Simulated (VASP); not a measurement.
# SiGe (R-3m) in VASP: a series of runs

Aim: see how the results for SiGe move with the level of theory and the settings. Levels: LDA, PBE. Tasks: single point.

Everything below comes from runs of VASP 6.6.1. Logs are shortened: lines on timing, memory, paths and dates and some standing lists are left out, and cuts for length are marked.

## Step 1: The cell of the first run

Symmetry: R-3m, No. 166, trigonal system. Conventional cell: a = 3.924 Å, b = 3.924 Å, c = 19.201 Å, α = 90.00°, β = 90.00°, γ = 120.00°. Si (site symmetry 3m) has 1 Si at 2.35 Å and 3 Ge at 2.40 Å within 3.1 Å. Within 3.2 Å of Ge (site symmetry 3m) lie 3 Si at 2.40 Å and 1 Ge at 2.46 Å.

## Step 2: Single point, LDA

The input, INCAR:

```
  ALGO = Normal
  EDIFF = 1E-6
  ENCUT = 500
  GGA = CA
  GGA_COMPAT = False
  ISIF = 2
  ISMEAR = 0
  LASPH = True
  LCHARG = False
  LREAL = False
  LWAVE = False
  NBANDS = 26
  NELM = 120
  PREC = Accurate
  SIGMA = 0.01
```

The input, KPOINTS:

```
k-points
0
Gamma
  2 2 2
```

The input, POSCAR:

```
SiGe
1.0
    1.9620006346      1.1327615945      6.4003360102
   -1.9620006346      1.1327615945      6.4003360102
    0.0000000000     -2.2655231891      6.4003360102
Si Ge
2 2
Direct
    0.4388308774      0.4388308774      0.4388308774
    0.5611691226      0.5611691226      0.5611691226
    0.9359736046      0.9359736046      0.9359736046
    0.0640263954      0.0640263954      0.0640263954
```

Potentials or basis: VASP PAW LDA potentials, release 64 (Si, Ge_d).

Started as:

```console
$ cat potpaw_LDA.64/Si/POTCAR potpaw_LDA.64/Ge_d/POTCAR > POTCAR
$ mpirun -np 1 vasp_std > vasp.out
```

OUTCAR:

```text
EDIFF = 1E-6
   ENCUT = 500
   GGA = CA
   ISIF = 2
   ISMEAR = 0
   LASPH = True
   LREAL = False
   NELM = 120
   PREC = Accurate

 ion  position               nearest neighbor table
   1  0.439  0.439  0.439-   2 2.35   4 2.40   4 2.40   4 2.40
   2  0.561  0.561  0.561-   1 2.35   3 2.40   3 2.40   3 2.40
   3  0.936  0.936  0.936-   2 2.40   2 2.40   2 2.40   4 2.46
   4  0.064  0.064  0.064-   1 2.40   1 2.40   1 2.40   3 2.46

  LATTYP: Found a trigonal (rhomboedric) cell.
 ALAT       =     6.7894695200
 COS(alpha) =     0.8329845697

  Lattice vectors:

 A1 = (   1.9620006346,   1.1327615945,   6.4003360102)
 A2 = (  -1.9620006346,   1.1327615945,   6.4003360102)
 A3 = (   0.0000000000,  -2.2655231891,   6.4003360102)

Analysis of symmetry for initial positions (statically):
=====================================================================
 Subroutine PRICEL returns:
 Original cell was already a primitive cell.

 Routine SETGRP: Setting up the symmetry group for a
 trigonal (rhombohedral) supercell.

 Subroutine GETGRP returns: Found 12 space group operations
 (whereof 12 operations were pure point group operations)
 out of a pool of 12 trial point group operations.

The static configuration has the point symmetry D_3d.

Analysis of symmetry for dynamics (positions and initial velocities):
=====================================================================
 Subroutine PRICEL returns:
 Original cell was already a primitive cell.

 Routine SETGRP: Setting up the symmetry group for a
 trigonal (rhombohedral) supercell.

 Subroutine GETGRP returns: Found 12 space group operations
 (whereof 12 operations were pure point group operations)
 out of a pool of 12 trial point group operations.

The dynamic configuration has the point symmetry D_3d.

 Subroutine INISYM returns: Found 12 space group operations
 (whereof 12 operations are pure point group operations),
 and found     1 'primitive' translations

----------------------------------------------------------------------------------------

                                     Primitive cell

  volume of cell :      85.3477

  direct lattice vectors                    reciprocal lattice vectors
     1.962000635  1.132761595  6.400336010     0.254841916  0.147133049  0.052080599
    -1.962000635  1.132761595  6.400336010    -0.254841916  0.147133049  0.052080599
     0.000000000 -2.265523189  6.400336010     0.000000000 -0.294266097  0.052080599

  length of vectors
     6.789469520  6.789469520  6.789469520     0.298839296  0.298839296  0.298839296

  position of ions in fractional coordinates (direct lattice)
     0.438830877  0.438830877  0.438830877
     0.561169123  0.561169123  0.561169123
     0.935973605  0.935973605  0.935973605
     0.064026395  0.064026395  0.064026395

  ion indices of the primitive-cell ions
   primitive index   ion index
                 1           1
                 2           2
                 3           3
                 4           4

----------------------------------------------------------------------------------------

 KPOINTS: k-points

Automatic generation of k-mesh.
 Grid dimensions read from file:
 generate k-points for:    2    2    2

 Generating k-lattice:

  Cartesian coordinates                     Fractional coordinates (reciprocal lattice)
     0.127420958  0.073566524  0.026040300     0.500000000 -0.000000000  0.000000000
    -0.127420958  0.073566524  0.026040300    -0.000000000  0.500000000  0.000000000
     0.000000000 -0.147133049  0.026040300     0.000000000  0.000000000  0.500000000

  Length of vectors
     0.149419648  0.149419648  0.149419648

  Shift w.r.t. Gamma in fractional coordinates (k-lattice)
     0.000000000  0.000000000  0.000000000

 Subroutine IBZKPT returns following result:
 ===========================================

 Found      4 irreducible k-points:

 Following reciprocal coordinates:
            Coordinates               Weight
  0.000000  0.000000  0.000000      1.000000
  0.500000  0.000000  0.000000      3.000000
  0.500000  0.500000  0.000000      3.000000
  0.500000  0.500000  0.500000      1.000000
   k-points           NKPTS =      4   k-points in BZ     NKDIM =      4   number of bands    NBANDS=     26
   number of dos      NEDOS =    301   number of ions     NIONS =      4
   total plane-waves  NPLWV = 125000
   dimension x,y,z NGX =    50 NGY =   50 NGZ =   50
   dimension x,y,z NGXF=   100 NGYF=  100 NGZF=  100
   ions per type =               2   2
   NGX,Y,Z   is equivalent  to a cutoff of  12.24, 12.24, 12.24 a.u.
   NGXF,Y,Z  is equivalent  to a cutoff of  24.49, 24.49, 24.49 a.u.
 SYSTEM =  unknown system
   PREC   = accura    normal or accurate (medium, high low for compatibility)
   ISTART =      0    job   : 0-new  1-cont  2-samecut
   ICHARG =      2    charge: 1-file 2-atom 10-const
   ISPIN  =      1    spin polarized calculation?
   LNONCOLLINEAR =      F non collinear calculations
   LSORBIT =      F    spin-orbit coupling
   LASPH  =      T    aspherical Exc in radial PAW
   ENCUT  =  500.0 eV  36.75 Ry    6.06 a.u.  12.38 12.38 12.38*2*pi/ulx,y,z
   NELM   =    120;   NELMIN=  2; NELMDL= -5     # of ELM steps
   EDIFF  = 0.1E-05   stopping-criterion for ELM
   LREAL  =      F    real-space projection
   EDIFFG = 0.1E-04   stopping-criterion for IOM
   NSW    =      0    number of steps for IOM
   IBRION =     -1    ionic relax: 0-MD 1-quasi-New 2-CG
   NFREE  =      0    steps in history (QN), initial steepest desc. (CG)
   ISIF   =      2    stress and relaxation
   ISYM   =      2    0-nonsym 1-usesym 2-fastsym
   POTIM  = 0.5000    time-step for ionic-motion
   TEBEG  =    0.0;   TEEND  =   0.0 temperature during run
   PSTRESS=    0.0 pullay stress
   NELECT =      36.0000    total number of electrons
   NUPDOWN=      -1.0000    fix difference up-down
   EMIN   =  10.00;   EMAX   =-10.00  energy-range for DOS
   EFERMI =   0.00;   METHOD = LEGACY
   ISMEAR =     0;   SIGMA  =   0.01  broadening in eV -4-tet -1-fermi 0-gaus
   EFERMI_NEDOS =   21; number of points for ismear=-14 and -15
   IALGO  =     38    algorithm
   IMIX   =      4    mixing-type and parameters
     AMIX     =   0.40;   BMIX     =  1.00
     AMIX_MAG =   1.60;   BMIX_MAG =  1.00
  volume/ion in A,a.u.               =      21.34       143.99
  Fermi-wavevector in a.u.,A,eV,Ry     =   1.227755  2.320121 20.509187  1.507383
  Thomas-Fermi vector in A             =   2.362707
   LORBIT       =      0    0 simple, 1 ext, 2 COOP (PROOUT), +10 PAW based schemes
   GGA     = CA    functional components
   LHFCALC =     F    Hartree Fock is set to
   AEXX    =    0.0000 exact exchange contribution
   IVDW    =     0    specifies the selected vdW correction
   LEPSILON=     F    determine dielectric tensor
   LRPA    =     F    only Hartree local field effects (RPA)
 non-spin polarized calculation
 Gauss-broadening in eV      SIGMA  =   0.01
  energy-cutoff  :      500.00
  volume of cell :       85.35
 maximum number of plane-waves:      2174
 NGX is ok and might be reduce to    50
   NGX = 25   NGY = 25   NGZ = 25

 number of electron      36.0000002 magnetization

 Free energy of the ion-electron system (eV)
  ---------------------------------------------------
  ext. energy  EPLUGINS =         0.00000000
  ---------------------------------------------------
  free energy    TOTEN  =       -19.30488316 eV

  energy without entropy =      -19.30488316  energy(sigma->0) =      -19.30488316

 E-fermi :   5.4196     XC(G=0):  -9.9096

 val. band max:        5.3448469825   @ k =   0.0000   0.0000   0.0000
 cond. band min:       5.6190224976   @ k =   0.5000   0.5000   0.0000
 fundamental gap:      0.2741755150
 Fermi energy:         5.4195896803

 k-point     1 :       0.0000    0.0000    0.0000
  band No.  band energies     occupation
      1     -19.2424      2.00000
      2     -19.1387      2.00000
      3     -19.1387      2.00000
      4     -19.0731      2.00000
      5     -19.0731      2.00000
      6     -19.0567      2.00000
[... 18 lines left out ...]
     25       8.7731      0.00000
     26      12.1589      0.00000

 k-point     2 :       0.5000    0.0000    0.0000
  band No.  band energies     occupation
      1     -19.2378      2.00000
      2     -19.1439      2.00000
      3     -19.1394      2.00000
      4     -19.0754      2.00000
      5     -19.0660      2.00000
      6     -19.0583      2.00000
[... 18 lines left out ...]
     25      10.8741      0.00000
     26      11.8789      0.00000

 k-point     3 :       0.5000    0.5000    0.0000
  band No.  band energies     occupation
      1     -19.2377      2.00000
      2     -19.1432      2.00000
      3     -19.1400      2.00000
      4     -19.0760      2.00000
      5     -19.0658      2.00000
      6     -19.0581      2.00000
[... 18 lines left out ...]
     25      14.8548      0.00000
     26      14.9234      0.00000

 k-point     4 :       0.5000    0.5000    0.5000
  band No.  band energies     occupation
      1     -19.2420      2.00000
      2     -19.1389      2.00000
      3     -19.1389      2.00000
      4     -19.0734      2.00000
      5     -19.0734      2.00000
      6     -19.0566      2.00000
[... 18 lines left out ...]
     25      10.8966      0.00000
     26      11.8371      0.00000

------------------------ aborting loop because EDIFF is reached ----------------------------------------

  FORCE on cell =-STRESS in cart. coord.  units (eV):
  Direction    XX          YY          ZZ          XY          YZ          ZX
  --------------------------------------------------------------------------------------
  -------------------------------------------------------------------------------------
  Total        2.4419380      2.4419380     -3.2538380      0.0000000      0.0000000      0.0000000
  in kB       45.8409420     45.8409420    -61.0822216      0.0000000      0.0000000      0.0000000
  external PRESSURE =      10.1998875 kB  Pullay stress =       0.0000000 kB

 VOLUME and BASIS-vectors are now :
 -----------------------------------------------------------------------------
  energy-cutoff  :      500.00
  volume of cell :       85.35
      direct lattice vectors                 reciprocal lattice vectors
     1.962000635  1.132761595  6.400336010     0.254841916  0.147133049  0.052080599
    -1.962000635  1.132761595  6.400336010    -0.254841916  0.147133049  0.052080599
     0.000000000 -2.265523189  6.400336010     0.000000000 -0.294266097  0.052080599

 POSITION                                       TOTAL-FORCE (eV/Angst)
 -----------------------------------------------------------------------------------
      0.00000     -0.00000      8.42600         0.000000     -0.000000      0.286702
      0.00000     -0.00000     10.77501         0.000000      0.000000     -0.286702
      0.00000     -0.00000     17.97164         0.000000      0.000000     -0.036730
      0.00000     -0.00000      1.22937         0.000000     -0.000000      0.036730
 -----------------------------------------------------------------------------------
    total drift:                               -0.000000     -0.000000      0.000000

  FREE ENERGIE OF THE ION-ELECTRON SYSTEM (eV)
  ---------------------------------------------------
  free  energy   TOTEN  =       -19.3048831551 eV

  energy  without entropy=      -19.3048831551  energy(sigma->0) =      -19.30488316
```

It took 12 s on 1 thread of Intel Xeon 6975P-C (Granite Rapids), shared host; peak memory 0.23 GiB.

Results:

| Property | Result |
| --- | --- |
| Free energy | -19.3049 eV |
| Pressure | 1.0 GPa |
| Largest force | 0.287 eV/Å |
| Band gap on the k mesh | 0.27 eV, indirect (least direct gap 0.72 eV) |

Forces in eV/Å, atoms in the order of the input:
```
Si   0.000  0.000  0.287
Si   0.000  0.000 -0.287
Ge   0.000  0.000 -0.037
Ge   0.000  0.000  0.037
```

Caveat: the k points lie up to 0.94 Å⁻¹ apart. A k mesh can miss the band edges.

## Step 3: Single point, PBE

The input, INCAR:

```
SYSTEM = SiGe
PREC = Accurate ; ENCUT = 500
EDIFF = 1E-6 ; ISMEAR = 0
SIGMA = 0.01 ; LREAL = .False.
LASPH = .True. ; NELM = 120
ALGO = Normal ; ISIF = 2
LWAVE = .False. ; LCHARG = .False.
GGA = PE ; NBANDS = 26
GGA_COMPAT = .False.
```

The input, KPOINTS:

```
Automatic mesh
0
Gamma
  2 2 2
  0 0 0
```

POSCAR is that of step 2.

Potentials or basis: VASP PAW PBE potentials, release 64 (Si, Ge_d).

Started as:

```console
$ cat potpaw_PBE.64/Si/POTCAR potpaw_PBE.64/Ge_d/POTCAR > POTCAR
$ mpirun -np 1 vasp_std > vasp.out
```

It took 21 s on 1 thread of Intel Xeon 6975P-C (Granite Rapids), shared host; peak memory 0.32 GiB.

The run converged. Its results:

| Item | Value |
| --- | --- |
| Free energy | -16.9154 eV |
| Pressure | 5.4 GPa |
| Largest force | 0.357 eV/Å |
| Band gap on the k mesh | 0.41 eV, indirect (least direct gap 0.85 eV) |

Forces in eV/Å, atoms in the order of the input:
```
Si   0.000  0.000  0.357
Si   0.000  0.000 -0.357
Ge   0.000  0.000 -0.034
Ge   0.000  0.000  0.034
```

Stress tensor (GPa, compression positive):
```
 8.83  0.00  0.00
 0.00  8.83  0.00
 0.00  0.00 -1.56
```

Levels at points of the mesh, in eV from the valence-band top:
```
           k point  band 16  band 17  band 18  band 19  band 20  band 21
(0.00, 0.00, 0.00)    -0.02    -0.02     0.00     0.85     1.66     2.46
(0.50, 0.00, 0.00)    -3.59    -2.37    -2.31     1.43     1.48     4.41
(0.50, 0.50, 0.00)    -2.99    -1.34    -1.28     0.41     0.72     1.24
(0.50, 0.50, 0.50)    -0.85    -0.84    -0.84     1.27     1.33     3.43
```

Caveat: the k points lie up to 0.94 Å⁻¹ apart. As with any semilocal functional, this PBE gap is likely too small.

## Step 4: Single point, PBE

The input, INCAR:

```
  PREC = Accurate
  ENCUT = 500
  EDIFF = 1E-6
  ISMEAR = 0
  SIGMA = 0.01
  LREAL = F
  LASPH = T
  NELM = 120
  ALGO = Normal
  ISIF = 2
  LWAVE = F
  LCHARG = F
  GGA = PE
  NBANDS = 26
  GGA_COMPAT = F
```

The input, KPOINTS:

```
regular mesh
0
Gamma
  4 4 4
```

POSCAR is that of step 3.

Started as:

```console
$ cat potpaw_PBE.64/Si/POTCAR potpaw_PBE.64/Ge_d/POTCAR > POTCAR
$ mpirun -np 1 vasp_std > vasp.out
```

Wall time 33 s (1 thread of Intel Xeon 6975P-C (Granite Rapids), shared host); peak memory 0.33 GiB.

The run converged. Its results:

```yaml
Free_energy: -19.5814 eV
Pressure: 2.3 GPa
Largest_force: 0.082 eV/Å
Band_gap_on_the_k_mesh: 0.42 eV, indirect (least direct gap 0.92 eV)
```

Forces on the atoms (eV/Å):
```
Si   0.000  0.000  0.064
Si   0.000  0.000 -0.064
Ge   0.000  0.000 -0.082
Ge   0.000  0.000  0.082
```

Stress tensor (GPa, compression positive):
```
2.81 0.00 0.00
0.00 2.81 0.00
0.00 0.00 1.26
```

Levels at points of the mesh, in eV from the valence-band top:
| k point | band 16 | band 17 | band 18 | band 19 | band 20 | band 21 |
| --- | --- | --- | --- | --- | --- | --- |
| (0.00, 0.00, 0.00) | -0.03 | 0.00 | 0.00 | 0.92 | 1.66 | 2.53 |
| (0.50, 0.00, 0.00) | -3.58 | -2.35 | -2.27 | 1.47 | 1.54 | 4.43 |
| (0.50, 0.50, 0.00) | -2.96 | -1.31 | -1.28 | 0.42 | 0.77 | 1.27 |
| (0.50, 0.50, 0.50) | -0.83 | -0.82 | -0.82 | 1.34 | 1.39 | 3.48 |

Caveat: the k points lie up to 0.47 Å⁻¹ apart. A k mesh can miss the band edges.

## Step 5: Overview

| level | potentials or basis | k mesh | gap on the mesh (eV) | pressure (GPa) | largest force (eV/Å) |
| --- | --- | --- | --- | --- | --- |
| LDA | VASP PAW LDA potentials, release 64 (Si, Ge_d) | 2 × 2 × 2 | 0.27 | 1.0 | 0.29 |
| PBE | VASP PAW PBE potentials, release 64 (Si, Ge_d) | 2 × 2 × 2 | 0.41 | 5.4 | 0.36 |
| PBE | VASP PAW PBE potentials, release 64 (Si, Ge_d) | 4 × 4 × 4 | 0.42 | 2.3 | 0.08 |

Alike in all rows: task single point; no spin polarisation; cell as given; cutoff (eV) 500; smearing gaussian 0.01 eV.

Caveats: all runs use coarse meshes.

Total energies depend on the potentials used, so only differences within one code and one set of settings carry meaning.
